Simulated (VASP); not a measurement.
# KTiPt2F6 (Fm-3m) in VASP: a series of runs

Runs on KTiPt2F6. Level: PBE. Tasks: single point.

Program: VASP 6.6.1. These are calculated values, not measurements. Logs are shortened: lines on timing, memory, paths and dates and some standing lists are left out, and cuts for length are marked.

**1. The cell of the first run**

It takes space group Fm-3m (No. 225, cubic). The conventional cell has a = 8.027 Å, b = 8.027 Å, c = 8.027 Å, α = 90.00°, β = 90.00°, γ = 90.00°. Within 2.3 Å of F (site symmetry 4mm) lie 1 Ti at 1.76 Å and 1 K at 2.25 Å. Ti (site symmetry m-3m) has 6 F at 1.76 Å within 2.3 Å. Within 3.8 Å of Pt (site symmetry -43m) lie 12 F at 2.85 Å and 4 Ti at 3.48 Å and 4 K at 3.48 Å. K (site symmetry m-3m) has 6 F at 2.25 Å within 3.0 Å.

**2. Single point, PBE**

INCAR

```
SYSTEM = KTiPt2F6
PREC = Accurate
ENCUT = 600
EDIFF = 1E-6
ISMEAR = -1
SIGMA = 0.1
LREAL = .False.
LASPH = .True.
NELM = 120
ALGO = Normal
ISIF = 2
LWAVE = .False.
LCHARG = .False.
GGA = PE
NBANDS = 52
GGA_COMPAT = .False.
```

KPOINTS

```
regular mesh
0
Gamma
  4 4 4
  0 0 0
```

POSCAR

```
KTiPt2F6
1.0
    0.0000000000      4.0134630000      4.0134630000
    4.0134630000      0.0000000000      4.0134630000
    4.0134630000      4.0134630000      0.0000000000
F Ti Pt K
6 1 2 1
Direct
    0.7807000000      0.2193000000      0.2193000000
    0.2193000000      0.7807000000      0.2193000000
    0.2193000000      0.7807000000      0.7807000000
    0.7807000000      0.2193000000      0.7807000000
    0.2193000000      0.2193000000      0.7807000000
    0.7807000000      0.7807000000      0.2193000000
    0.0000000000      0.0000000000      0.0000000000
    0.2500000000      0.2500000000      0.2500000000
    0.7500000000      0.7500000000      0.7500000000
    0.5000000000      0.5000000000      0.5000000000
```

Potentials or basis: VASP PAW PBE potentials, release 64 (F, Ti_sv, Pt, K_sv).

Started as:

```sh
$ cat potpaw_PBE.64/F/POTCAR potpaw_PBE.64/Ti_sv/POTCAR potpaw_PBE.64/Pt/POTCAR potpaw_PBE.64/K_sv/POTCAR > POTCAR
$ mpirun -np 1 vasp_std > vasp.out
```

OUTCAR:

```text
SYSTEM = KTiPt2F6
   PREC = Accurate
   ENCUT = 600
   EDIFF = 1E-6
   ISMEAR = -1
   LREAL = .False.
   LASPH = .True.
   NELM = 120
   ISIF = 2
   GGA = PE

 ion  position               nearest neighbor table
   1  0.781  0.219  0.219-   7 1.76  10 2.25
   2  0.219  0.781  0.219-   7 1.76  10 2.25
   3  0.219  0.781  0.781-   7 1.76  10 2.25
   4  0.781  0.219  0.781-   7 1.76  10 2.25
   5  0.219  0.219  0.781-   7 1.76  10 2.25
   6  0.781  0.781  0.219-   7 1.76  10 2.25
   7  0.000  0.000  0.000-   1 1.76   2 1.76   3 1.76   4 1.76   5 1.76   6 1.76
   8  0.250  0.250  0.250-  10 3.48  10 3.48  10 3.48  10 3.48
   9  0.750  0.750  0.750-  10 3.48  10 3.48  10 3.48  10 3.48
  10  0.500  0.500  0.500-   1 2.25   2 2.25   3 2.25   4 2.25   5 2.25   6 2.25   8 3.48   8 3.48
                             8 3.48   8 3.48   9 3.48   9 3.48   9 3.48   9 3.48

  LATTYP: Found a face centered cubic cell.
 ALAT       =     8.0269260000

  Lattice vectors:

 A1 = (   0.0000000000,   4.0134630000,   4.0134630000)
 A2 = (   4.0134630000,   0.0000000000,   4.0134630000)
 A3 = (   4.0134630000,   4.0134630000,   0.0000000000)

Analysis of symmetry for initial positions (statically):
=====================================================================
 Subroutine PRICEL returns:
 Original cell was already a primitive cell.

 Routine SETGRP: Setting up the symmetry group for a
 face centered cubic supercell.

 Subroutine GETGRP returns: Found 48 space group operations
 (whereof 48 operations were pure point group operations)
 out of a pool of 48 trial point group operations.

The static configuration has the point symmetry O_h .

Analysis of symmetry for dynamics (positions and initial velocities):
=====================================================================
 Subroutine PRICEL returns:
 Original cell was already a primitive cell.

 Routine SETGRP: Setting up the symmetry group for a
 face centered cubic supercell.

 Subroutine GETGRP returns: Found 48 space group operations
 (whereof 48 operations were pure point group operations)
 out of a pool of 48 trial point group operations.

The dynamic configuration has the point symmetry O_h .

 Subroutine INISYM returns: Found 48 space group operations
 (whereof 48 operations are pure point group operations),
 and found     1 'primitive' translations

----------------------------------------------------------------------------------------

                                     Primitive cell

  volume of cell :     129.2968

  direct lattice vectors                    reciprocal lattice vectors
     0.000000000  4.013463000  4.013463000    -0.124580693  0.124580693  0.124580693
     4.013463000  0.000000000  4.013463000     0.124580693 -0.124580693  0.124580693
     4.013463000  4.013463000  0.000000000     0.124580693  0.124580693 -0.124580693

  length of vectors
     5.675893807  5.675893807  5.675893807     0.215780089  0.215780089  0.215780089

  position of ions in fractional coordinates (direct lattice)
     0.780700000  0.219300000  0.219300000
     0.219300000  0.780700000  0.219300000
     0.219300000  0.780700000  0.780700000
     0.780700000  0.219300000  0.780700000
     0.219300000  0.219300000  0.780700000
     0.780700000  0.780700000  0.219300000
     0.000000000  0.000000000  0.000000000
     0.250000000  0.250000000  0.250000000
     0.750000000  0.750000000  0.750000000
     0.500000000  0.500000000  0.500000000

  ion indices of the primitive-cell ions
   primitive index   ion index
                 1           1
                 2           2
                 3           3
                 4           4
                 5           5
                 6           6
                 7           7
                 8           8
                 9           9
                10          10

----------------------------------------------------------------------------------------

 KPOINTS: regular mesh

Automatic generation of k-mesh.
 Grid dimensions read from file:
 generate k-points for:    4    4    4

 Generating k-lattice:

  Cartesian coordinates                     Fractional coordinates (reciprocal lattice)
    -0.031145173  0.031145173  0.031145173     0.250000000  0.000000000  0.000000000
     0.031145173 -0.031145173  0.031145173     0.000000000  0.250000000  0.000000000
     0.031145173  0.031145173 -0.031145173     0.000000000  0.000000000  0.250000000

  Length of vectors
     0.053945022  0.053945022  0.053945022

  Shift w.r.t. Gamma in fractional coordinates (k-lattice)
     0.000000000  0.000000000  0.000000000

 Subroutine IBZKPT returns following result:
 ===========================================

 Found      8 irreducible k-points:

 Following reciprocal coordinates:
            Coordinates               Weight
  0.000000  0.000000  0.000000      1.000000
  0.250000  0.000000  0.000000      8.000000
  0.500000  0.000000  0.000000      4.000000
  0.250000  0.250000  0.000000      6.000000
  0.500000  0.250000  0.000000     24.000000
 -0.250000  0.250000  0.000000     12.000000
  0.500000  0.500000  0.000000      3.000000
 -0.250000  0.500000  0.250000      6.000000
   k-points           NKPTS =      8   k-points in BZ     NKDIM =      8   number of bands    NBANDS=     52
   number of dos      NEDOS =    301   number of ions     NIONS =     10
   total plane-waves  NPLWV = 110592
   dimension x,y,z NGX =    48 NGY =   48 NGZ =   48
   dimension x,y,z NGXF=    96 NGYF=   96 NGZF=   96
   ions per type =               6   1   2   1
   NGX,Y,Z   is equivalent  to a cutoff of  14.06, 14.06, 14.06 a.u.
   NGXF,Y,Z  is equivalent  to a cutoff of  28.12, 28.12, 28.12 a.u.
 SYSTEM =  KTiPt2F6
   PREC   = accura    normal or accurate (medium, high low for compatibility)
   ISTART =      0    job   : 0-new  1-cont  2-samecut
   ICHARG =      2    charge: 1-file 2-atom 10-const
   ISPIN  =      1    spin polarized calculation?
   LNONCOLLINEAR =      F non collinear calculations
   LSORBIT =      F    spin-orbit coupling
   LASPH  =      T    aspherical Exc in radial PAW
   ENCUT  =  600.0 eV  44.10 Ry    6.64 a.u.  11.34 11.34 11.34*2*pi/ulx,y,z
   NELM   =    120;   NELMIN=  2; NELMDL= -5     # of ELM steps
   EDIFF  = 0.1E-05   stopping-criterion for ELM
   LREAL  =      F    real-space projection
   EDIFFG = 0.1E-04   stopping-criterion for IOM
   NSW    =      0    number of steps for IOM
   IBRION =     -1    ionic relax: 0-MD 1-quasi-New 2-CG
   NFREE  =      0    steps in history (QN), initial steepest desc. (CG)
   ISIF   =      2    stress and relaxation
   ISYM   =      2    0-nonsym 1-usesym 2-fastsym
   POTIM  = 0.5000    time-step for ionic-motion
   TEBEG  =    0.0;   TEEND  =   0.0 temperature during run
   PSTRESS=    0.0 pullay stress
   NELECT =      83.0000    total number of electrons
   NUPDOWN=      -1.0000    fix difference up-down
   EMIN   =  10.00;   EMAX   =-10.00  energy-range for DOS
   EFERMI =   0.00;   METHOD = LEGACY
   ISMEAR =    -1;   SIGMA  =   0.10  broadening in eV -4-tet -1-fermi 0-gaus
   EFERMI_NEDOS =   21; number of points for ismear=-14 and -15
   IALGO  =     38    algorithm
   IMIX   =      4    mixing-type and parameters
     AMIX     =   0.40;   BMIX     =  1.00
     AMIX_MAG =   1.60;   BMIX_MAG =  1.00
  volume/ion in A,a.u.               =      12.93        87.25
  Fermi-wavevector in a.u.,A,eV,Ry     =   1.412228  2.668725 27.135309  1.994389
  Thomas-Fermi vector in A             =   2.533999
   LORBIT       =      0    0 simple, 1 ext, 2 COOP (PROOUT), +10 PAW based schemes
   GGA     = PE    functional components
   LHFCALC =     F    Hartree Fock is set to
   AEXX    =    0.0000 exact exchange contribution
   IVDW    =     0    specifies the selected vdW correction
   LEPSILON=     F    determine dielectric tensor
   LRPA    =     F    only Hartree local field effects (RPA)
 non-spin polarized calculation
  energy-cutoff  :      600.00
  volume of cell :      129.30
 maximum number of plane-waves:      4338
 NGX is ok and might be reduce to    48

 number of electron      82.9999986 magnetization

 Free energy of the ion-electron system (eV)
  ---------------------------------------------------
  ext. energy  EPLUGINS =         0.00000000
  ---------------------------------------------------
  free energy    TOTEN  =       -44.67198893 eV

  energy without entropy =      -44.27278785  energy(sigma->0) =      -44.47238839

 E-fermi :   3.8112     XC(G=0): -10.7614

 val. band max:        3.7801984482   @ k =   0.5000   0.5000   0.0000
 cond. band min:       3.9011170476   @ k =   0.2500   0.2500   0.0000
 fundamental gap:      0.1209185994
 Fermi energy:         3.8112109697

 k-point     1 :       0.0000    0.0000    0.0000
  band No.  band energies     occupation
      1     -54.2391      2.00000
      2     -30.9153      2.00000
      3     -30.9153      2.00000
      4     -30.9153      2.00000
      5     -23.7511      2.00000
      6     -20.4429      2.00000
[... 44 lines left out ...]
     51      10.8277      0.00000
     52      10.8277      0.00000

 k-point     2 :       0.2500    0.0000    0.0000
  band No.  band energies     occupation
      1     -54.2391      2.00000
      2     -30.9160      2.00000
      3     -30.9152      2.00000
      4     -30.9152      2.00000
      5     -23.7334      2.00000
      6     -20.5452      2.00000
[... 44 lines left out ...]
     51      10.9336      0.00000
     52      10.9336      0.00000
[... 273 lines left out ...]
     51      10.0873      0.00000
     52      10.0873      0.00000

 k-point     8 :      -0.2500    0.5000    0.2500
  band No.  band energies     occupation
      1     -54.2391      2.00000
      2     -30.9157      2.00000
      3     -30.9157      2.00000
      4     -30.9156      2.00000
      5     -23.7296      2.00000
      6     -20.5926      2.00000
[... 44 lines left out ...]
     51      10.1241      0.00000
     52      11.3437      0.00000

------------------------ aborting loop because EDIFF is reached ----------------------------------------

  FORCE on cell =-STRESS in cart. coord.  units (eV):
  Direction    XX          YY          ZZ          XY          YZ          ZX
  --------------------------------------------------------------------------------------
  -------------------------------------------------------------------------------------
  Total       25.2606939     25.2606939     25.2606939     -0.0000000      0.0000000     -0.0000000
  in kB      313.0171058    313.0171058    313.0171058     -0.0000000      0.0000000     -0.0000000
  external PRESSURE =     313.0171058 kB  Pullay stress =       0.0000000 kB

 VOLUME and BASIS-vectors are now :
 -----------------------------------------------------------------------------
  energy-cutoff  :      600.00
  volume of cell :      129.30
      direct lattice vectors                 reciprocal lattice vectors
     0.000000000  4.013463000  4.013463000    -0.124580693  0.124580693  0.124580693
     4.013463000  0.000000000  4.013463000     0.124580693 -0.124580693  0.124580693
     4.013463000  4.013463000  0.000000000     0.124580693  0.124580693 -0.124580693

 POSITION                                       TOTAL-FORCE (eV/Angst)
 -----------------------------------------------------------------------------------
      1.76030      4.01346      4.01346         2.691689     -0.000000     -0.000000
      4.01346      1.76030      4.01346         0.000000      2.691689     -0.000000
      6.26662      4.01346      4.01346        -2.691689     -0.000000     -0.000000
      4.01346      6.26662      4.01346         0.000000     -2.691689     -0.000000
      4.01346      4.01346      1.76030         0.000000     -0.000000      2.691689
      4.01346      4.01346      6.26662         0.000000     -0.000000     -2.691689
      0.00000      0.00000      0.00000         0.000000     -0.000000     -0.000000
      2.00673      2.00673      2.00673         0.000000     -0.000000     -0.000000
      6.02019      6.02019      6.02019         0.000000     -0.000000      0.000000
      4.01346      4.01346      4.01346         0.000000     -0.000000     -0.000000
 -----------------------------------------------------------------------------------
    total drift:                               -0.000000     -0.000000     -0.000000

  FREE ENERGIE OF THE ION-ELECTRON SYSTEM (eV)
  ---------------------------------------------------
  free  energy   TOTEN  =       -44.6719889281 eV

  energy  without entropy=      -44.2727878499  energy(sigma->0) =      -44.47238839
```

Run time: 2.2 min. Hardware: 1 thread of Intel Xeon 8481C, shared host; peak memory 0.36 GiB.

Results:

```
Free energy            : -44.6720 eV
Pressure               : 31.3 GPa
Largest force          : 2.692 eV/Å
Band gap on the k mesh : zero (an odd number of electrons rules out a gap without spin polarisation)
```

Forces in eV/Å, atoms in the order of the input:
```
F    2.692  0.000  0.000
F    0.000  2.692  0.000
F   -2.692  0.000  0.000
F    0.000 -2.692  0.000
F    0.000  0.000  2.692
F    0.000  0.000 -2.692
Ti   0.000  0.000  0.000
Pt   0.000  0.000  0.000
Pt   0.000  0.000  0.000
K    0.000  0.000  0.000
```

Caveat: the cell stands under pressure; spin-orbit coupling is left out, which moves the levels of the heavy elements; an odd number of electrons without spin polarisation forces a metal; a magnetic or distorted state may lie lower; semilocal functionals often make such compounds metallic where correlation or magnetic order opens a gap, which also shifts bond lengths.

**3. Single point, PBE**

INCAR

```
SYSTEM = KTiPt2F6
ALGO = Normal
EDIFF = 1E-6
ENCUT = 600
GGA = PE
GGA_COMPAT = .FALSE.
ISIF = 2
ISMEAR = -1
LASPH = .TRUE.
LCHARG = .FALSE.
LREAL = .FALSE.
LWAVE = .FALSE.
NBANDS = 52
NELM = 120
PREC = Accurate
SIGMA = 0.005
```

KPOINTS

```
k-points
0
G
  4 4 4
  0 0 0
```

POSCAR is that of step 2.

Potentials or basis: VASP PAW PBE potentials, release 64 (F, Ti_sv, Pt, K_sv).

Started as:

```sh
$ cat potpaw_PBE.64/F/POTCAR potpaw_PBE.64/Ti_sv/POTCAR potpaw_PBE.64/Pt/POTCAR potpaw_PBE.64/K_sv/POTCAR > POTCAR
$ mpirun -np 1 vasp_std > vasp.out
```

OUTCAR:

```text
SYSTEM = KTiPt2F6
   EDIFF = 1E-6
   ENCUT = 600
   GGA = PE
   ISIF = 2
   ISMEAR = -1
   LASPH = .TRUE.
   LREAL = .FALSE.
   NELM = 120
   PREC = Accurate

 ion  position               nearest neighbor table
   1  0.781  0.219  0.219-   7 1.76  10 2.25
   2  0.219  0.781  0.219-   7 1.76  10 2.25
   3  0.219  0.781  0.781-   7 1.76  10 2.25
   4  0.781  0.219  0.781-   7 1.76  10 2.25
   5  0.219  0.219  0.781-   7 1.76  10 2.25
   6  0.781  0.781  0.219-   7 1.76  10 2.25
[... 642 lines left out ...]
  in kB      309.4133665    309.4133665    309.4133665      0.0000000      0.0000000      0.0000000
  external PRESSURE =     309.4133665 kB  Pullay stress =       0.0000000 kB

 VOLUME and BASIS-vectors are now :
 -----------------------------------------------------------------------------
  energy-cutoff  :      600.00
  volume of cell :      129.30
      direct lattice vectors                 reciprocal lattice vectors
     0.000000000  4.013463000  4.013463000    -0.124580693  0.124580693  0.124580693
     4.013463000  0.000000000  4.013463000     0.124580693 -0.124580693  0.124580693
     4.013463000  4.013463000  0.000000000     0.124580693  0.124580693 -0.124580693

 POSITION                                       TOTAL-FORCE (eV/Angst)
 -----------------------------------------------------------------------------------
      1.76030      4.01346      4.01346         2.693608      0.000000     -0.000000
      4.01346      1.76030      4.01346         0.000000      2.693608     -0.000000
      6.26662      4.01346      4.01346        -2.693608      0.000000     -0.000000
      4.01346      6.26662      4.01346         0.000000     -2.693608     -0.000000
      4.01346      4.01346      1.76030         0.000000      0.000000      2.693608
      4.01346      4.01346      6.26662         0.000000      0.000000     -2.693608
      0.00000      0.00000      0.00000         0.000000      0.000000     -0.000000
      2.00673      2.00673      2.00673         0.000000      0.000000     -0.000000
      6.02019      6.02019      6.02019         0.000000      0.000000      0.000000
      4.01346      4.01346      4.01346         0.000000      0.000000     -0.000000
 -----------------------------------------------------------------------------------
    total drift:                               -0.000000     -0.000000      0.000000

  FREE ENERGIE OF THE ION-ELECTRON SYSTEM (eV)
  ---------------------------------------------------
  free  energy   TOTEN  =       -44.4056945791 eV

  energy  without entropy=      -44.4014062603  energy(sigma->0) =      -44.40355042
```

It took 2.3 min on 1 thread of Intel Xeon 8481C, shared host; peak memory 0.36 GiB.

What came out:

```yaml
Free_energy: -44.4057 eV
Pressure: 30.9 GPa
Largest_force: 2.694 eV/Å
Band_gap_on_the_k_mesh: zero (an odd number of electrons rules out a gap without spin polarisation)
```

Forces in eV/Å, atoms in the order of the input:
```
F    2.694  0.000  0.000
F    0.000  2.694  0.000
F   -2.694  0.000  0.000
F    0.000 -2.694  0.000
F    0.000  0.000  2.694
F    0.000  0.000 -2.694
Ti   0.000  0.000  0.000
Pt   0.000  0.000  0.000
Pt   0.000  0.000  0.000
K    0.000  0.000  0.000
```

Levels at points of the mesh, in eV from the Fermi level:
| k point | band 38 | band 39 | band 40 | band 41 | band 42 | band 43 | band 44 | band 45 | band 46 | band 47 |
| --- | --- | --- | --- | --- | --- | --- | --- | --- | --- | --- |
| (0.00, 0.00, 0.00) | -0.50 | -0.41 | -0.41 | -0.41 | -0.05 | -0.05 | 1.52 | 2.32 | 2.32 | 2.32 |
| (0.50, 0.00, 0.00) | -0.36 | -0.09 | -0.09 | -0.06 | -0.06 | 0.97 | 1.45 | 2.53 | 2.53 | 2.70 |
| (0.50, 0.50, 0.00) | -0.01 | -0.01 | 0.03 | 0.03 | 0.08 | 1.61 | 1.68 | 2.58 | 2.58 | 2.82 |

Caveat: the cell stands under pressure; spin-orbit coupling is left out, which moves the levels of the heavy elements; an odd number of electrons without spin polarisation forces a metal; a magnetic or distorted state may lie lower; semilocal functionals often make such compounds metallic where correlation or magnetic order opens a gap, which also shifts bond lengths.

(Continued in part 2 of 2.)

The gap in the log of VASP goes by the Fermi energy; the results here count the filled bands.